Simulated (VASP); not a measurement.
# Ba in VASP: further runs

Runs on Ba. Level: PBEsol. Tasks: single point.

Everything below comes from runs of VASP 6.6.1. Logs are shortened: lines on timing, memory, paths and dates and some standing lists are left out, and cuts for length are marked.

## Step 1: The cell of the first run

Symmetry: R-3m, No. 166, trigonal system. Conventional cell: a = 5.297 Å, b = 5.297 Å, c = 7.302 Å, α = 90.00°, β = 90.00°, γ = 120.00°. Ba (site symmetry -3m) has 12 Ba at 3.91 to 5.30 Å within 5.3 Å.

## Step 2: Single point, PBEsol (strained)

Input file INCAR:

```
ALGO = Normal
EDIFF = 1E-6
ENCUT = 500
GGA = PS
GGA_COMPAT = F
ISIF = 2
ISMEAR = 0
LASPH = T
LCHARG = T
LELF = T
LREAL = F
LVHAR = T
LWAVE = F
NBANDS = 11
NELM = 120
PREC = Accurate
SIGMA = 0.1
```

Input file KPOINTS:

```
k-points
0
Gamma
  9 9 9
```

Input file POSCAR:

```
Ba
1.0
    3.9024384421      0.1567087016     -0.1567087016
    0.1567087016      3.9024384421     -0.1567087016
   -0.1567087016     -0.1567087016      3.9024384421
Ba
1
Direct
    0.0000000000      0.0000000000      0.0000000000
```

Potentials or basis: VASP PAW PBE potentials, release 64 (Ba_sv).

On the command line:

```sh
cat potpaw_PBE.64/Ba_sv/POTCAR > POTCAR
mpirun -np 1 vasp_std > vasp.out
```

OUTCAR:

```text
EDIFF = 1E-6
   ENCUT = 500
   GGA = PS
   ISIF = 2
   ISMEAR = 0
   LASPH = T
   LREAL = F
   NELM = 120
   PREC = Accurate

 ion  position               nearest neighbor table
   1  0.000  0.000  0.000-

  LATTYP: Found a trigonal (rhomboedric) cell.
 ALAT       =     3.9087262668
 COS(alpha) =     0.0816624050

  Lattice vectors:

 A1 = (  -3.9024384421,  -0.1567087016,   0.1567087016)
 A2 = (  -0.1567087016,  -3.9024384421,   0.1567087016)
 A3 = (  -0.1567087016,  -0.1567087016,   3.9024384421)

Analysis of symmetry for initial positions (statically):
=====================================================================
 Subroutine PRICEL returns:
 Original cell was already a primitive cell.

 Routine SETGRP: Setting up the symmetry group for a
 trigonal (rhombohedral) supercell.

 Subroutine GETGRP returns: Found 12 space group operations
 (whereof 12 operations were pure point group operations)
 out of a pool of 12 trial point group operations.

The static configuration has the point symmetry D_3d.

Analysis of symmetry for dynamics (positions and initial velocities):
=====================================================================
 Subroutine PRICEL returns:
 Original cell was already a primitive cell.

 Routine SETGRP: Setting up the symmetry group for a
 trigonal (rhombohedral) supercell.

 Subroutine GETGRP returns: Found 12 space group operations
 (whereof 12 operations were pure point group operations)
 out of a pool of 12 trial point group operations.

The dynamic configuration has the point symmetry D_3d.

 Subroutine INISYM returns: Found 12 space group operations
 (whereof 12 operations are pure point group operations),
 and found     1 'primitive' translations

----------------------------------------------------------------------------------------

                                     Primitive cell

  volume of cell :      59.1505

  direct lattice vectors                    reciprocal lattice vectors
     3.902438442  0.156708702 -0.156708702     0.257047038 -0.009923638  0.009923638
     0.156708702  3.902438442 -0.156708702    -0.009923638  0.257047038  0.009923638
    -0.156708702 -0.156708702  3.902438442     0.009923638  0.009923638  0.257047038

  length of vectors
     3.908726267  3.908726267  3.908726267     0.257429868  0.257429868  0.257429868

  position of ions in fractional coordinates (direct lattice)
     0.000000000  0.000000000  0.000000000

  ion indices of the primitive-cell ions
   primitive index   ion index
                 1           1

----------------------------------------------------------------------------------------

 KPOINTS: k-points

Automatic generation of k-mesh.
 Grid dimensions read from file:
 generate k-points for:    9    9    9

 Generating k-lattice:

  Cartesian coordinates                     Fractional coordinates (reciprocal lattice)
     0.028560782 -0.001102626  0.001102626     0.111111111  0.000000000  0.000000000
    -0.001102626  0.028560782  0.001102626     0.000000000  0.111111111  0.000000000
     0.001102626  0.001102626  0.028560782     0.000000000  0.000000000  0.111111111

  Length of vectors
     0.028603319  0.028603319  0.028603319

  Shift w.r.t. Gamma in fractional coordinates (k-lattice)
     0.000000000  0.000000000  0.000000000

 Subroutine IBZKPT returns following result:
 ===========================================

 Found     85 irreducible k-points:

 Following reciprocal coordinates:
            Coordinates               Weight
  0.000000  0.000000  0.000000      1.000000
  0.111111 -0.000000  0.000000      6.000000
  0.222222 -0.000000  0.000000      6.000000
  0.333333 -0.000000  0.000000      6.000000
  0.444444 -0.000000  0.000000      6.000000
  0.111111  0.111111  0.000000      6.000000
[... 16 lines left out ...]
 -0.333333  0.333333  0.000000      6.000000
  0.444444  0.444444  0.000000      6.000000
 [... further k-points ...]
   k-points           NKPTS =     85   k-points in BZ     NKDIM =     85   number of bands    NBANDS=     11
   number of dos      NEDOS =    301   number of ions     NIONS =      1
   total plane-waves  NPLWV =  27000
   dimension x,y,z NGX =    30 NGY =   30 NGZ =   30
   dimension x,y,z NGXF=    60 NGYF=   60 NGZF=   60
   ions per type =               1
   NGX,Y,Z   is equivalent  to a cutoff of  12.76, 12.76, 12.76 a.u.
   NGXF,Y,Z  is equivalent  to a cutoff of  25.52, 25.52, 25.52 a.u.
 SYSTEM =  unknown system
   PREC   = accura    normal or accurate (medium, high low for compatibility)
   ISTART =      0    job   : 0-new  1-cont  2-samecut
   ICHARG =      2    charge: 1-file 2-atom 10-const
   ISPIN  =      1    spin polarized calculation?
   LNONCOLLINEAR =      F non collinear calculations
   LSORBIT =      F    spin-orbit coupling
   LASPH  =      T    aspherical Exc in radial PAW
   ENCUT  =  500.0 eV  36.75 Ry    6.06 a.u.   7.13  7.13  7.13*2*pi/ulx,y,z
   NELM   =    120;   NELMIN=  2; NELMDL= -5     # of ELM steps
   EDIFF  = 0.1E-05   stopping-criterion for ELM
   LREAL  =      F    real-space projection
   EDIFFG = 0.1E-04   stopping-criterion for IOM
   NSW    =      0    number of steps for IOM
   IBRION =     -1    ionic relax: 0-MD 1-quasi-New 2-CG
   NFREE  =      0    steps in history (QN), initial steepest desc. (CG)
   ISIF   =      2    stress and relaxation
   ISYM   =      2    0-nonsym 1-usesym 2-fastsym
   POTIM  = 0.5000    time-step for ionic-motion
   TEBEG  =    0.0;   TEEND  =   0.0 temperature during run
   PSTRESS=    0.0 pullay stress
   NELECT =      10.0000    total number of electrons
   NUPDOWN=      -1.0000    fix difference up-down
   EMIN   =  10.00;   EMAX   =-10.00  energy-range for DOS
   EFERMI =   0.00;   METHOD = LEGACY
   ISMEAR =     0;   SIGMA  =   0.10  broadening in eV -4-tet -1-fermi 0-gaus
   EFERMI_NEDOS =   21; number of points for ismear=-14 and -15
   IALGO  =     38    algorithm
   IMIX   =      4    mixing-type and parameters
     AMIX     =   0.40;   BMIX     =  1.00
     AMIX_MAG =   1.60;   BMIX_MAG =  1.00
  volume/ion in A,a.u.               =      59.15       399.17
  Fermi-wavevector in a.u.,A,eV,Ry     =   0.905222  1.710622 11.148989  0.819428
  Thomas-Fermi vector in A             =   2.028764
   LORBIT       =      0    0 simple, 1 ext, 2 COOP (PROOUT), +10 PAW based schemes
   GGA     = PS    functional components
   LHFCALC =     F    Hartree Fock is set to
   AEXX    =    0.0000 exact exchange contribution
   IVDW    =     0    specifies the selected vdW correction
   LEPSILON=     F    determine dielectric tensor
   LRPA    =     F    only Hartree local field effects (RPA)
 non-spin polarized calculation
 Gauss-broadening in eV      SIGMA  =   0.10
  energy-cutoff  :      500.00
  volume of cell :       59.15
 maximum number of plane-waves:      1524
 NGX is ok and might be reduce to    30

 number of electron      10.0000002 magnetization

 Free energy of the ion-electron system (eV)
  ---------------------------------------------------
  ext. energy  EPLUGINS =         0.00000000
  ---------------------------------------------------
  free energy    TOTEN  =        -1.86458886 eV

  energy without entropy =       -1.86304880  energy(sigma->0) =       -1.86381883

 E-fermi :   1.6793     XC(G=0):  -7.7008

 val. band max:        1.6105552781   @ k =  -0.2222   0.4444   0.2222
 cond. band min:       1.7257408489   @ k =   0.0000   0.0000   0.0000
 fundamental gap:      0.1151855708
 Fermi energy:         1.6793239408

 k-point     1 :       0.0000    0.0000    0.0000
  band No.  band energies     occupation
      1     -27.3897      2.00000
      2     -12.1831      2.00000
      3     -12.1831      2.00000
      4     -12.1493      2.00000
      5      -0.9453      2.00000
      6       1.7257      0.51154
      7       1.7257      0.51154
      8       6.5982      0.00000
      9       6.5982      0.00000
     10       6.6701      0.00000
     11       8.8966      0.00000

 k-point     2 :       0.1111   -0.0000    0.0000
  band No.  band energies     occupation
      1     -27.3818      2.00000
      2     -12.2748      2.00000
      3     -12.1748      2.00000
      4     -12.1515      2.00000
      5      -0.7521      2.00000
      6       1.7827      0.14389
      7       1.9213      0.00062
      8       6.1443      0.00000
      9       6.1795      0.00000
     10       6.6496      0.00000
     11       8.8469      0.00000

 k-point     3 :       0.2222   -0.0000    0.0000
  band No.  band energies     occupation
      1     -27.3618      2.00000
      2     -12.5192      2.00000
      3     -12.1537      2.00000
      4     -12.1326      2.00000
      5      -0.2625      2.00000
      6       1.9328      0.00034
      7       2.3976      0.00000
      8       5.3713      0.00000
      9       5.4632      0.00000
     10       6.7135      0.00000
     11       7.8772      0.00000

 k-point     4 :       0.3333   -0.0000    0.0000
  band No.  band energies     occupation
      1     -27.3388      2.00000
      2     -12.7802      2.00000
      3     -12.1294      2.00000
      4     -12.1095      2.00000
      5       0.3449      2.00000
      6       2.1128      0.00000
      7       2.7231      0.00000
      8       4.7723      0.00000
      9       4.9459      0.00000
     10       6.7933      0.00000
     11       7.6096      0.00000

 k-point     5 :       0.4444   -0.0000    0.0000
  band No.  band energies     occupation
      1     -27.3236      2.00000
      2     -12.9418      2.00000
      3     -12.1135      2.00000
      4     -12.0941      2.00000
      5       0.8495      2.00000
      6       2.2326      0.00000
      7       2.6336      0.00000
      8       4.4753      0.00000
      9       4.6125      0.00000
     10       6.8452      0.00000
     11       8.4929      0.00000
[... 211 lines left out ...]
 k-point    21 :       0.4444    0.3333    0.0000
  band No.  band energies     occupation
      1     -27.2748      2.00000
      2     -12.8638      2.00000
      3     -12.6605      2.00000
      4     -12.0551      2.00000
      5       0.9927      2.00000
      6       1.9850      0.00002
      7       4.1179      0.00000
      8       4.8732      0.00000
      9       5.0367      0.00000
     10       5.3852      0.00000
     11       8.2852      0.00000

 k-point    22 :      -0.4444    0.3333    0.0000
  band No.  band energies     occupation
      1     -27.2745      2.00000
      2     -12.8641      2.00000
      3     -12.6685      2.00000
      4     -12.0545      2.00000
      5       1.0699      2.00000
      6       2.0132      0.00000
      7       4.1177      0.00000
      8       4.7657      0.00000
      9       5.1335      0.00000
     10       5.3347      0.00000
     11       8.2178      0.00000

 k-point    23 :      -0.3333    0.3333    0.0000
  band No.  band energies     occupation
      1     -27.2889      2.00000
      2     -12.7282      2.00000
      3     -12.6803      2.00000
      4     -12.0689      2.00000
      5       1.1891      2.00000
      6       1.9918      0.00001
      7       3.8855      0.00000
      8       4.5317      0.00000
      9       5.1358      0.00000
     10       5.2327      0.00000
     11       8.1667      0.00000

 k-point    24 :       0.4444    0.4444    0.0000
  band No.  band energies     occupation
      1     -27.2601      2.00000
      2     -12.8815      2.00000
      3     -12.7717      2.00000
      4     -12.0403      2.00000
      5       0.7100      2.00000
      6       2.1981      0.00000
      7       4.6912      0.00000
      8       4.9457      0.00000
      9       5.1041      0.00000
     10       5.4784      0.00000
     11       8.2139      0.00000

 [... further k-points ...]

------------------------ aborting loop because EDIFF is reached ----------------------------------------

  FORCE on cell =-STRESS in cart. coord.  units (eV):
  Direction    XX          YY          ZZ          XY          YZ          ZX
  --------------------------------------------------------------------------------------
  -------------------------------------------------------------------------------------
  Total       -0.0847020     -0.0847020     -0.0847020      0.1250513     -0.1250513     -0.1250513
  in kB       -2.2942771     -2.2942771     -2.2942771      3.3871954     -3.3871954     -3.3871954
  external PRESSURE =      -2.2942771 kB  Pullay stress =       0.0000000 kB

 VOLUME and BASIS-vectors are now :
 -----------------------------------------------------------------------------
  energy-cutoff  :      500.00
  volume of cell :       59.15
      direct lattice vectors                 reciprocal lattice vectors
     3.902438442  0.156708702 -0.156708702     0.257047038 -0.009923638  0.009923638
     0.156708702  3.902438442 -0.156708702    -0.009923638  0.257047038  0.009923638
    -0.156708702 -0.156708702  3.902438442     0.009923638  0.009923638  0.257047038

 POSITION                                       TOTAL-FORCE (eV/Angst)
 -----------------------------------------------------------------------------------
      0.00000      0.00000      0.00000         0.000000     -0.000000      0.000000
 -----------------------------------------------------------------------------------
    total drift:                               -0.000000      0.000000     -0.000000

  FREE ENERGIE OF THE ION-ELECTRON SYSTEM (eV)
  ---------------------------------------------------
  free  energy   TOTEN  =        -1.8645888649 eV

  energy  without entropy=       -1.8630487971  energy(sigma->0) =       -1.86381883
```

Run time: 25 s. Hardware: 1 thread of Intel Xeon 8481C, shared host; peak memory 0.2 GiB.

Results:

| Item | Value |
| --- | --- |
| Free energy | -1.8646 eV |
| Pressure | -0.2 GPa |

Stress tensor (GPa, compression positive):
```
-0.23  0.34 -0.34
 0.34 -0.23 -0.34
-0.34 -0.34 -0.23
```

Caveat: the cell differs from its parent crystal (strained); the PAW data sets were made with another functional, which shifts forces and pressure a little; spin-orbit coupling is left out, which moves the levels of the heavy elements.

## Step 3: Single point, PBEsol (strained)

Input file INCAR:

```
  PREC = Accurate
  ENCUT = 500
  EDIFF = 1E-6
  ISMEAR = 0
  SIGMA = 0.1
  LREAL = F
  LASPH = T
  NELM = 120
  ALGO = Normal
  ISIF = 2
  LWAVE = F
  LCHARG = T
  GGA = PS
  LELF = T
  LVHAR = T
  NBANDS = 11
  GGA_COMPAT = F
```

Input file KPOINTS:

```
regular mesh
0
Gamma
  10 10 10
```

Input file POSCAR:

```
Ba
1.0
    3.8343485112      0.0655042373      0.0655042373
    0.0655042373      3.8239665598     -0.0783543508
    0.0655042373     -0.0783543508      3.8239665598
Ba
1
Direct
    0.0000000000      0.0000000000      0.0000000000
```

Potentials or basis: VASP PAW PBE potentials, release 64 (Ba_sv).

On the command line:

```sh
cat potpaw_PBE.64/Ba_sv/POTCAR > POTCAR
mpirun -np 1 vasp_std > vasp.out
```

Wall time 83 s (1 thread of Intel Xeon 8481C, shared host); peak memory 0.28 GiB.

The run converged. Its results:

```
Free energy            : -1.8520 eV
Pressure               : 0.1 GPa
Band gap on the k mesh : zero (bands 5 and 6 overlap by 0.30 eV)
```

Stress tensor (GPa, compression positive):
```
 0.03  0.21  0.21
 0.21  0.13 -0.24
 0.21 -0.24  0.13
```

Levels at points of the mesh, in eV from the Fermi level:
| k point | band 2 | band 3 | band 4 | band 5 | band 6 | band 7 | band 8 | band 9 |
| --- | --- | --- | --- | --- | --- | --- | --- | --- |
| (0.00, 0.00, 0.00) | -13.76 | -13.74 | -13.73 | -2.63 | -0.05 | -0.05 | 5.27 | 5.36 |
| (0.50, 0.00, 0.00) | -14.67 | -13.66 | -13.65 | -0.68 | 0.56 | 1.02 | 2.81 | 2.89 |
| (0.00, 0.50, 0.00) | -14.68 | -13.66 | -13.65 | -0.67 | 0.56 | 1.04 | 2.79 | 2.86 |
| (0.50, 0.50, 0.00) | -14.56 | -14.51 | -13.57 | -1.17 | 0.73 | 3.32 | 3.46 | 3.61 |
| (0.00, 0.50, 0.50) | -14.57 | -14.50 | -13.58 | -1.17 | 0.75 | 3.27 | 3.44 | 3.59 |
| (0.50, 0.50, 0.50) | -14.44 | -14.43 | -14.35 | -0.25 | -0.24 | 0.10 | 4.05 | 7.20 |

Caveat: the cell differs from its parent crystal (strained); the PAW data sets were made with another functional, which shifts forces and pressure a little; spin-orbit coupling is left out, which moves the levels of the heavy elements.
